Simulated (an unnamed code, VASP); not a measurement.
# SiC20: VASP beside the unnamed code

The input INCAR:

```
ALGO = Normal
DIPOL = 0.5 0.5 0.306
EDIFF = 1E-6
ENCUT = 520
GGA = PE
IDIPOL = 3
ISIF = 2
ISMEAR = 0
IVDW = 12
LASPH = T
LCHARG = F
LDIPOL = T
LREAL = Auto
LWAVE = F
NBANDS = 58
NELM = 80
PREC = Accurate
SIGMA = 0.1
```

File KPOINTS:

```
k-points
0
Gamma
  6 4 1
```

POSCAR

```
SiC20
1.0
    4.9300510483      0.0000000000      0.0000000000
   -1.2325127621      7.0736882673      0.0000000000
    0.0000000000      0.0000000000     22.1293523549
C Si
20 1
Direct
    0.3858166895      0.5432667578      0.1807554029
    0.8858166895      0.5432667578      0.1807554029
    0.2722014076      0.0888056305      0.2267404590
    0.7722014076      0.0888056305      0.2267404590
    0.4009962183      0.6039848731      0.2420688497
    0.9009962183      0.6039848731      0.2420688497
    0.0297911243      0.1191644973      0.2573972018
    0.5297911243      0.1191644973      0.2573972018
    0.1585861258      0.6343445031      0.2727255152
    0.6585861258      0.6343445031      0.2727255152
    0.0461074868      0.1844301691      0.3199090572
    0.5461074868      0.1844301691      0.3199090572
    0.1537589873      0.6150359018      0.3368154657
    0.6537589873      0.6150359018      0.3368154657
    0.3084764848      0.2339064522      0.3480645378
    0.8084764848      0.2339064522      0.3480645378
    0.3880568074      0.5522270554      0.3629961795
    0.8880568074      0.5522270554      0.3629961795
    0.3445502047      0.3782016492      0.3944694004
    0.8445502047      0.3782016492      0.3944694004
    0.3445502047      1.1282016492      0.5345548376
```

Input for the unnamed code:

```yaml
crystal:
  lattice:
    - [4.9300510483, 0.0, 0.0]
    - [-1.2325127621, 7.0736882673, 0.0]
    - [0.0, 0.0, 22.1293523549]
  atoms:
    - { symbol: C, position: [0.3858166895, 0.5432667578, 0.1807554029] }
    - { symbol: C, position: [0.8858166895, 0.5432667578, 0.1807554029] }
    - { symbol: C, position: [0.2722014076, 0.0888056305, 0.226740459] }
    - { symbol: C, position: [0.7722014076, 0.0888056305, 0.226740459] }
    - { symbol: C, position: [0.4009962183, 0.6039848731, 0.2420688497] }
    - { symbol: C, position: [0.9009962183, 0.6039848731, 0.2420688497] }
    - { symbol: C, position: [0.0297911243, 0.1191644973, 0.2573972018] }
    - { symbol: C, position: [0.5297911243, 0.1191644973, 0.2573972018] }
    - { symbol: C, position: [0.1585861258, 0.6343445031, 0.2727255152] }
    - { symbol: C, position: [0.6585861258, 0.6343445031, 0.2727255152] }
    - { symbol: C, position: [0.0461074868, 0.1844301691, 0.3199090572] }
    - { symbol: C, position: [0.5461074868, 0.1844301691, 0.3199090572] }
    - { symbol: C, position: [0.1537589873, 0.6150359018, 0.3368154657] }
    - { symbol: C, position: [0.6537589873, 0.6150359018, 0.3368154657] }
    - { symbol: C, position: [0.3084764848, 0.2339064522, 0.3480645378] }
    - { symbol: C, position: [0.8084764848, 0.2339064522, 0.3480645378] }
    - { symbol: C, position: [0.3880568074, 0.5522270554, 0.3629961795] }
    - { symbol: C, position: [0.8880568074, 0.5522270554, 0.3629961795] }
    - { symbol: C, position: [0.3445502047, 0.3782016492, 0.3944694004] }
    - { symbol: C, position: [0.8445502047, 0.3782016492, 0.3944694004] }
    - { symbol: Si, position: [0.3445502047, 1.1282016492, 0.5345548376] }
basis:
  ecutwfc: 420
kpoints:
  mp_grid: { grid: [6, 4, 1] }
hamiltonian:
  xc: pbe
  pseudopotentials: { kind: paw, paw: { folder: soft_1 } }
  dispersion: d3bj
scf:
  occupations: { method: gaussian, width: 0.1 }
output:
  forces: true
  eigenvalues: true
efield:
  axis: 3
  dipole_correction: true
  ramp_width: 0.04
```

Alike in both runs: task single point; functional PBE; dispersion D3(BJ); k mesh 6 × 4 × 1; occupations gaussian, width 0.1 eV; no spin polarisation.

|  | VASP | unnamed code |
| --- | --- | --- |
| version | VASP 6.6.1 | unnamed code |
| potentials or method | VASP PAW PBE potentials, release 64 (C, Si) | scalar-relativistic, plane waves, PAW |
| plane-wave cutoff (eV) | 520 | 420 |
| valence electrons in the cell | 84 | 84 |

```csv
,VASP,unnamed code,unnamed code less VASP
gap on the k mesh at the Fermi level (eV),none,none,-
rms of the force components (eV/Å),0.731,0.741,+0.0093
```

Atom by atom the forces differ by 0.020 eV/Å (rms over components). A gap of «none» marks a metal or a gap that the smearing closes. The unnamed code's warnings: vacuum below fermi.

Run times:

|  | VASP | unnamed code |
| --- | --- | --- |
| wall time | not given | 46 s |
| run on | 1 core | 4 threads |
| processor | Intel Xeon 8259CL | Intel Xeon Platinum 8488C (Sapphire Rapids) |
| launch command | `mpirun -np 1 vasp_std > vasp.out` | `dft run input.yaml --threads 4 --pin off --max-ram 12288MiB --backend cpu --events-out ev --progress --plain --runs-dir out` |

Each run was timed once on a shared host, so it is rough. A time includes anything else that the run computed. The unnamed code was a development build. These times show the scale of the cost.
